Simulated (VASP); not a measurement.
Wanted: the native input for a VASP 6.6.1 run.

| Quantity | Value |
| --- | --- |
| Task | single point |
| Functional | PBE |
| Potentials or basis | VASP PAW PBE potentials, release 64 (Er, B, O) |
| Cutoff | 600 eV |
| k mesh | 4 × 4 × 5 |
| Occupations | gaussian, width 0.2 eV |
| Spin | no spin polarisation |
| Dipole correction | no |
| Further INCAR settings | ALGO = Normal; EDIFF = 1e-06; NBANDS = 29 |

The structure of ErB4O lies in POSCAR:

```
ErB4O
1.0
    4.5494668347      0.0000000000      0.0000000000
    0.0000000000      4.5494668347      0.0000000000
    0.0000000000      0.0000000000      3.4062638832
Er B O
1 4 1
Direct
    0.0000000000      0.0000000000      0.5000000000
    0.8363434142      0.5000000000      0.0000000000
    0.1636565858      0.5000000000      0.0000000000
    0.5000000000      0.8363434142      0.0000000000
    0.5000000000      0.1636565858      0.0000000000
    0.5000000000      0.5000000000      0.0000000000
```

The cell was generated, and may not be a known phase.

One way to write it, as run:

INCAR

```
SYSTEM = ErB4O
ALGO     = Normal         ! electronic algorithm
EDIFF    = 1E-6           ! SCF threshold, eV
ENCUT    = 600            ! plane-wave cutoff, eV
GGA      = PE             ! functional
GGA_COMPAT= .False.      
ISIF     = 2              ! what is computed and relaxed
ISMEAR   = 0              ! smearing method
LASPH    = .True.         ! aspherical terms in the spheres
LCHARG   = .False.        ! write CHGCAR
LMAXMIX  = 6              ! l up to which the mixer works
LREAL    = .False.        ! projectors in reciprocal space
LWAVE    = .False.        ! write WAVECAR
NBANDS   = 29             ! bands
NELM     = 200            ! most SCF steps
PREC     = Accurate       ! precision mode
SIGMA    = 0.2            ! smearing width, eV
```

KPOINTS

```
k-points
0
Gamma
  4 4 5
  0 0 0
```

Potentials or basis: VASP PAW PBE potentials, release 64 (Er, B, O).

Run with:

```console
$ cat potpaw_PBE.64/Er/POTCAR potpaw_PBE.64/B/POTCAR potpaw_PBE.64/O/POTCAR > POTCAR
$ mpirun -np 1 vasp_std > vasp.out
```

It gave:

```
Pressure               : 0.9 GPa
Largest force          : 0.125 eV/Å
Band gap on the k mesh : zero (bands 20 and 21 overlap by 0.32 eV)
```

Caveat: the k points lie up to 0.37 Å⁻¹ apart; spin-orbit coupling is left out, which moves the levels of the heavy elements; the run has no spin polarisation; semilocal functionals describe open f shells poorly, which spoils levels, moments and volumes.

Run time: 2.5 min on 1 thread of Intel(R) Xeon(R) Processor (Emerald Rapids), on a shared host, peak memory 0.22 GiB.
